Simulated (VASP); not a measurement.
# InP (Fm-3m) in VASP: a series of runs

InP is run at these levels: PBE0, PBEsol; tasks: single point.

Everything below comes from runs of VASP 6.6.1. Logs are shortened: lines on timing, memory, paths and dates and some standing lists are left out, and cuts for length are marked.

**1. The cell of the first run**

Symmetry: Fm-3m, No. 225, cubic system. Conventional cell: a = 5.478 Å, b = 5.478 Å, c = 5.478 Å, α = 90.00°, β = 90.00°, γ = 90.00°. In (site symmetry m-3m) has 6 P at 2.74 Å within 3.6 Å. P (site symmetry m-3m) has 6 In at 2.74 Å within 3.6 Å.

**2. Single point, PBE0**

POSCAR reads:

```
InP
1.0
    0.0000000000      2.7390408456      2.7390408456
    2.7390408456      0.0000000000      2.7390408456
    2.7390408456      2.7390408456      0.0000000000
In P
1 1
Direct
    0.0000000000      0.0000000000      0.0000000000
    0.5000000000      0.5000000000      0.5000000000
```

INCAR.step1 reads:

```
SYSTEM = InP
ALGO = Normal ; EDIFF = 1E-5
ENCUT = 520 ; GGA = PE
ISIF = 2 ; ISMEAR = -1
LASPH = .True. ; LREAL = .False.
LWAVE = .True. ; NBANDS = 16
NELM = 100 ; PREC = Accurate
SIGMA = 0.05
```

INCAR.step2 reads:

```
SYSTEM = InP
AEXX = 0.25 ; ALGO = Normal
EDIFF = 1E-6 ; ENCUT = 520
GGA = PE ; ISIF = 2
ISMEAR = -1 ; ISTART = 1
LASPH = .True. ; LCHARG = .True.
LELF = .True. ; LHFCALC = .True.
LREAL = .False. ; LVHAR = .True.
LWAVE = .False. ; NBANDS = 16
NELM = 100 ; PREC = Accurate
PRECFOCK = Normal ; SIGMA = 0.05
```

KPOINTS reads:

```
k-points
0
Gamma
  4 4 4
  0 0 0
```

Potentials or basis: VASP PAW PBE potentials, release 64 (In_d, P).

Started as:

```sh
$ cat potpaw_PBE.64/In_d/POTCAR potpaw_PBE.64/P/POTCAR > POTCAR
$ cp INCAR.step1 INCAR
$ mpirun -np 1 vasp_std > vasp.out
$ cp INCAR.step2 INCAR
$ mpirun -np 1 vasp_std > vasp.out
```

OUTCAR:

```text
SYSTEM = InP
   AEXX = 0.25
   EDIFF = 1E-6
   ENCUT = 520
   GGA = PE
   ISIF = 2
   ISMEAR = -1
   ISTART = 1
   LASPH = .True.
   LHFCALC = .True.
   LREAL = .False.
   NELM = 100
   PREC = Accurate
   PRECFOCK = Normal

 ion  position               nearest neighbor table
   1  0.000  0.000  0.000-   2 2.74   2 2.74   2 2.74   2 2.74   2 2.74   2 2.74
   2  0.500  0.500  0.500-   1 2.74   1 2.74   1 2.74   1 2.74   1 2.74   1 2.74

  LATTYP: Found a face centered cubic cell.
 ALAT       =     5.4780816912

  Lattice vectors:

 A1 = (   0.0000000000,   2.7390408456,   2.7390408456)
 A2 = (   2.7390408456,   0.0000000000,   2.7390408456)
 A3 = (   2.7390408456,   2.7390408456,   0.0000000000)

Analysis of symmetry for initial positions (statically):
=====================================================================
 Subroutine PRICEL returns:
 Original cell was already a primitive cell.

 Routine SETGRP: Setting up the symmetry group for a
 face centered cubic supercell.

 Subroutine GETGRP returns: Found 48 space group operations
 (whereof 48 operations were pure point group operations)
 out of a pool of 48 trial point group operations.

The static configuration has the point symmetry O_h .

Analysis of symmetry for dynamics (positions and initial velocities):
=====================================================================
 Subroutine PRICEL returns:
 Original cell was already a primitive cell.

 Routine SETGRP: Setting up the symmetry group for a
 face centered cubic supercell.

 Subroutine GETGRP returns: Found 48 space group operations
 (whereof 48 operations were pure point group operations)
 out of a pool of 48 trial point group operations.

The dynamic configuration has the point symmetry O_h .

 Subroutine INISYM returns: Found 48 space group operations
 (whereof 48 operations are pure point group operations),
 and found     1 'primitive' translations

----------------------------------------------------------------------------------------

                                     Primitive cell

  volume of cell :      41.0985

  direct lattice vectors                    reciprocal lattice vectors
     0.000000000  2.739040846  2.739040846    -0.182545653  0.182545653  0.182545653
     2.739040846  0.000000000  2.739040846     0.182545653 -0.182545653  0.182545653
     2.739040846  2.739040846  0.000000000     0.182545653  0.182545653 -0.182545653

  length of vectors
     3.873588712  3.873588712  3.873588712     0.316178346  0.316178346  0.316178346

  position of ions in fractional coordinates (direct lattice)
     0.000000000  0.000000000  0.000000000
     0.500000000  0.500000000  0.500000000

  ion indices of the primitive-cell ions
   primitive index   ion index
                 1           1
                 2           2

----------------------------------------------------------------------------------------

 KPOINTS: k-points

Automatic generation of k-mesh.
 Grid dimensions read from file:
 generate k-points for:    4    4    4

 Generating k-lattice:

  Cartesian coordinates                     Fractional coordinates (reciprocal lattice)
    -0.045636413  0.045636413  0.045636413     0.250000000  0.000000000  0.000000000
     0.045636413 -0.045636413  0.045636413     0.000000000  0.250000000  0.000000000
     0.045636413  0.045636413 -0.045636413     0.000000000  0.000000000  0.250000000

  Length of vectors
     0.079044586  0.079044586  0.079044586

  Shift w.r.t. Gamma in fractional coordinates (k-lattice)
     0.000000000  0.000000000  0.000000000

 Subroutine IBZKPT returns following result:
 ===========================================

 Found      8 irreducible k-points:

 Following reciprocal coordinates:
            Coordinates               Weight
  0.000000  0.000000  0.000000      1.000000
  0.250000  0.000000  0.000000      8.000000
  0.500000  0.000000  0.000000      4.000000
  0.250000  0.250000  0.000000      6.000000
  0.500000  0.250000  0.000000     24.000000
 -0.250000  0.250000  0.000000     12.000000
  0.500000  0.500000  0.000000      3.000000
 -0.250000  0.500000  0.250000      6.000000
   k-points           NKPTS =      8   k-points in BZ     NKDIM =     64   number of bands    NBANDS=     16
   number of dos      NEDOS =    301   number of ions     NIONS =      2
   total plane-waves  NPLWV =  27000
   dimension x,y,z NGX =    30 NGY =   30 NGZ =   30
   dimension x,y,z NGXF=    60 NGYF=   60 NGZF=   60
   ions per type =               1   1
   NGX,Y,Z   is equivalent  to a cutoff of  12.88, 12.88, 12.88 a.u.
   NGXF,Y,Z  is equivalent  to a cutoff of  25.75, 25.75, 25.75 a.u.
 SYSTEM =  InP
   PREC   = accura    normal or accurate (medium, high low for compatibility)
   ISTART =      1    job   : 0-new  1-cont  2-samecut
   ICHARG =      0    charge: 1-file 2-atom 10-const
   ISPIN  =      1    spin polarized calculation?
   LNONCOLLINEAR =      F non collinear calculations
   LSORBIT =      F    spin-orbit coupling
   LASPH  =      T    aspherical Exc in radial PAW
   ENCUT  =  520.0 eV  38.22 Ry    6.18 a.u.   7.20  7.20  7.20*2*pi/ulx,y,z
   NELM   =    100;   NELMIN=  2; NELMDL=  0     # of ELM steps
   EDIFF  = 0.1E-05   stopping-criterion for ELM
   LREAL  =      F    real-space projection
   EDIFFG = 0.1E-04   stopping-criterion for IOM
   NSW    =      0    number of steps for IOM
   IBRION =     -1    ionic relax: 0-MD 1-quasi-New 2-CG
   NFREE  =      0    steps in history (QN), initial steepest desc. (CG)
   ISIF   =      2    stress and relaxation
   ISYM   =      3    0-nonsym 1-usesym 2-fastsym
   POTIM  = 0.5000    time-step for ionic-motion
   TEBEG  =    0.0;   TEEND  =   0.0 temperature during run
   PSTRESS=    0.0 pullay stress
   NELECT =      18.0000    total number of electrons
   NUPDOWN=      -1.0000    fix difference up-down
   EMIN   =  10.00;   EMAX   =-10.00  energy-range for DOS
   EFERMI =   0.00;   METHOD = LEGACY
   ISMEAR =    -1;   SIGMA  =   0.05  broadening in eV -4-tet -1-fermi 0-gaus
   EFERMI_NEDOS =   21; number of points for ismear=-14 and -15
   IALGO  =     38    algorithm
   IMIX   =      1    mixing-type and parameters
     AMIX     =   0.40;   BMIX     =  1.00
     AMIX_MAG =   1.60;   BMIX_MAG =  1.00
  volume/ion in A,a.u.               =      20.55       138.67
  Fermi-wavevector in a.u.,A,eV,Ry     =   1.243246  2.349395 21.029998  1.545661
  Thomas-Fermi vector in A             =   2.377565
   LORBIT       =      0    0 simple, 1 ext, 2 COOP (PROOUT), +10 PAW based schemes
   GGA     = PE    functional components
   LHFCALC =     T    Hartree Fock is set to
   PRECFOCK=normal    Normal, Fast or Accurate (Low or Medium for compatibility)
   ENCUT4O =  -1.0   cutoff for four orbital integrals eV
   NKREDX  =     1    reduce k-point grid by
   NKREDY  =     1    reduce k-point grid by
   NKREDZ  =     1    reduce k-point grid by
   AEXX    =    0.2500 exact exchange contribution
   HFSCREEN=    0.0000 screening length (either q_TF or 0.3 A-1)
   HFSCREENC=   0.0000 screening length for correlation (either q_TF or 0.3 A-1)
   ENCUTFOCK=  -1.0 apply spherical cutoff to Coloumb kernel
   IVDW    =     0    specifies the selected vdW correction
   LEPSILON=     F    determine dielectric tensor
   LRPA    =     F    only Hartree local field effects (RPA)
 non-spin polarized calculation
  energy-cutoff  :      520.00
  volume of cell :       41.10
 maximum number of plane-waves:      1124
 NGX is ok and might be reduce to    30

 number of electron      18.0000002 magnetization

 Free energy of the ion-electron system (eV)
  ---------------------------------------------------
  ext. energy  EPLUGINS =         0.00000000
  ---------------------------------------------------
  free energy    TOTEN  =       -10.07375659 eV

  energy without entropy =      -10.07023780  energy(sigma->0) =      -10.07199719

 E-fermi :   7.4636     XC(G=0):  -8.3161

 val. band max:        6.9732829466   @ k =   0.5000   0.0000   0.0000
 cond. band min:       7.5184905615   @ k =   0.5000   0.0000   0.0000
 fundamental gap:      0.5452076149
 Fermi energy:         7.4635748840

 k-point     1 :       0.0000    0.0000    0.0000
  band No.  band energies     occupation
      1      -9.5594      2.00000
      2      -9.5574      2.00000
      3      -9.5309      2.00000
      4      -9.5276      2.00000
      5      -9.5250      2.00000
      6      -6.8800      2.00000
[... 8 lines left out ...]
     15      17.2983      0.00000
     16      17.3030      0.00000

 k-point     2 :       0.2500    0.0000    0.0000
  band No.  band energies     occupation
      1      -9.5944      2.00000
      2      -9.5907      2.00000
      3      -9.5324      2.00000
      4      -9.4894      2.00000
      5      -9.4823      2.00000
      6      -6.0033      2.00000
[... 8 lines left out ...]
     15      17.2270      0.00000
     16      17.2349      0.00000

 k-point     3 :       0.5000    0.0000    0.0000
  band No.  band energies     occupation
      1      -9.6321      2.00000
      2      -9.6282      2.00000
      3      -9.5415      2.00000
      4      -9.4433      2.00000
      5      -9.4362      2.00000
      6      -4.4277      2.00000
[... 8 lines left out ...]
     15      20.0955      0.00000
     16      20.1062      0.00000

 k-point     4 :       0.2500    0.2500    0.0000
  band No.  band energies     occupation
      1      -9.6983      2.00000
      2      -9.5570      2.00000
      3      -9.5328      2.00000
      4      -9.4717      2.00000
      5      -9.4688      2.00000
      6      -5.6292      2.00000
[... 8 lines left out ...]
     15      19.4851      0.00000
     16      20.8455      0.00000

 k-point     5 :       0.5000    0.2500    0.0000
  band No.  band energies     occupation
      1      -9.7622      2.00000
      2      -9.5650      2.00000
      3      -9.5403      2.00000
      4      -9.4555      2.00000
      5      -9.4290      2.00000
      6      -3.9285      2.00000
[... 8 lines left out ...]
     15      20.7881      0.00000
     16      21.9397      0.00000

 k-point     6 :      -0.2500    0.2500    0.0000
  band No.  band energies     occupation
      1      -9.6667      2.00000
      2      -9.6061      2.00000
      3      -9.5084      2.00000
      4      -9.4780      2.00000
      5      -9.4635      2.00000
      6      -4.6246      2.00000
[... 8 lines left out ...]
     15      20.4343      0.00000
     16      20.6476      0.00000

 k-point     7 :       0.5000    0.5000    0.0000
  band No.  band energies     occupation
      1      -9.8971      2.00000
      2      -9.5867      2.00000
      3      -9.5079      2.00000
      4      -9.4080      2.00000
      5      -9.4052      2.00000
      6      -3.1340      2.00000
[... 8 lines left out ...]
     15      21.2892      0.00000
     16      22.4155      0.00000

 k-point     8 :      -0.2500    0.5000    0.2500
  band No.  band energies     occupation
      1      -9.8024      2.00000
      2      -9.5676      2.00000
      3      -9.5043      2.00000
      4      -9.5010      2.00000
      5      -9.4055      2.00000
      6      -3.0756      2.00000
[... 8 lines left out ...]
     15      20.4896      0.00000
     16      22.4152      0.00000

------------------------ aborting loop because EDIFF is reached ----------------------------------------

  FORCE on cell =-STRESS in cart. coord.  units (eV):
  Direction    XX          YY          ZZ          XY          YZ          ZX
  --------------------------------------------------------------------------------------
  -------------------------------------------------------------------------------------
  Total       -0.0485053     -0.0485053     -0.0485053      0.0000000      0.0000000     -0.0000000
  in kB       -1.8909244     -1.8909244     -1.8909244      0.0000000      0.0000000     -0.0000000
  external PRESSURE =      -1.8909244 kB  Pullay stress =       0.0000000 kB

 VOLUME and BASIS-vectors are now :
 -----------------------------------------------------------------------------
  energy-cutoff  :      520.00
  volume of cell :       41.10
      direct lattice vectors                 reciprocal lattice vectors
     0.000000000  2.739040846  2.739040846    -0.182545653  0.182545653  0.182545653
     2.739040846  0.000000000  2.739040846     0.182545653 -0.182545653  0.182545653
     2.739040846  2.739040846  0.000000000     0.182545653  0.182545653 -0.182545653

 POSITION                                       TOTAL-FORCE (eV/Angst)
 -----------------------------------------------------------------------------------
      0.00000      0.00000      0.00000         0.000000     -0.000000      0.000000
      2.73904      2.73904      2.73904         0.000000      0.000000      0.000000
 -----------------------------------------------------------------------------------
    total drift:                               -0.000000     -0.000000     -0.000000

  FREE ENERGIE OF THE ION-ELECTRON SYSTEM (eV)
  ---------------------------------------------------
  free  energy   TOTEN  =       -10.0737565929 eV

  energy  without entropy=      -10.0702377961  energy(sigma->0) =      -10.07199719
```

Wall time 16 min (1 thread of Intel Xeon Platinum 8259CL at 2.50GHz (Skylake/Cascade Lake), shared host); peak memory 0.17 GiB.

Results:

| Item | Value |
| --- | --- |
| Free energy | -10.0738 eV |
| Pressure | -0.2 GPa |
| Band gap on the k mesh | zero (bands 9 and 10 overlap by 2.97 eV) |

Levels at points of the mesh, in eV from the Fermi level:
```tsv
k point	band 7	band 8	band 9	band 10	band 11	band 12
(0.00, 0.00, 0.00)	-1.01	-1.00	-1.00	1.59	7.96	7.96
(0.50, 0.00, 0.00)	-8.28	-0.49	0.05	3.21	4.06	4.08
(0.50, 0.50, 0.00)	-6.44	-3.39	-3.39	-2.91	4.40	11.51
```

Caveat: the k points lie up to 0.50 Å⁻¹ apart, too coarse for converged energies and pressures of a metal; the PAW data sets were made with another functional, which shifts forces and pressure a little; spin-orbit coupling is left out, which moves the levels of the heavy elements.

(Part 1 of 2 ends here.)

The gap in the log of VASP goes by the Fermi energy; the results here count the filled bands.